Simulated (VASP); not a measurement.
Set up this calculation in VASP 6.6.1, as the native input.

```
Task                   : single point
Functional             : PBE
Potentials or basis    : VASP PAW PBE potentials, release 64 (Y_sv)
Cutoff                 : 500 eV
k mesh                 : 11 × 11 × 11
Occupations            : fermi-dirac, width 0.1 eV
Spin                   : no spin polarisation
Dipole correction      : no
Further INCAR settings : ALGO = Normal; EDIFF = 1e-06; NBANDS = 18
```

The structure of Y lies in POSCAR:

```
Y
1.0
    0.0000000000      2.7183112948      2.7183112948
    2.7183112948      0.0000000000      2.7183112948
    2.7183112948      2.7183112948      0.0000000000
Y
2
Direct
   -0.1250000000     -0.1250000000     -0.1250000000
    0.1250000000      0.1250000000      0.1250000000
```

This isn't the form of Y at room conditions, which is hcp.

One way to write it, as run:

INCAR

```
PREC = Accurate
ENCUT = 500
EDIFF = 1E-6
ISMEAR = -1
SIGMA = 0.1
LREAL = False
LASPH = True
NELM = 120
ALGO = Normal
ISIF = 2
LWAVE = False
LCHARG = True
GGA = PE
LELF = True
LVHAR = True
NBANDS = 18
GGA_COMPAT = False
```

KPOINTS

```
Automatic mesh
0
Gamma
  11 11 11
```

Potentials or basis: VASP PAW PBE potentials, release 64 (Y_sv).

Launch:

```bash
$ cat potpaw_PBE.64/Y_sv/POTCAR > POTCAR
$ mpirun -np 1 vasp_std > vasp.out
```

Results of the run:

```
Pressure               : 42.0 GPa
Band gap on the k mesh : zero (bands 11 and 12 overlap by 1.15 eV)
```

Caveat: the cell stands under pressure.

Run time: 34 s on 1 thread of Intel(R) Xeon(R) Processor (Emerald Rapids), with other jobs on the host, peak memory 0.19 GiB.
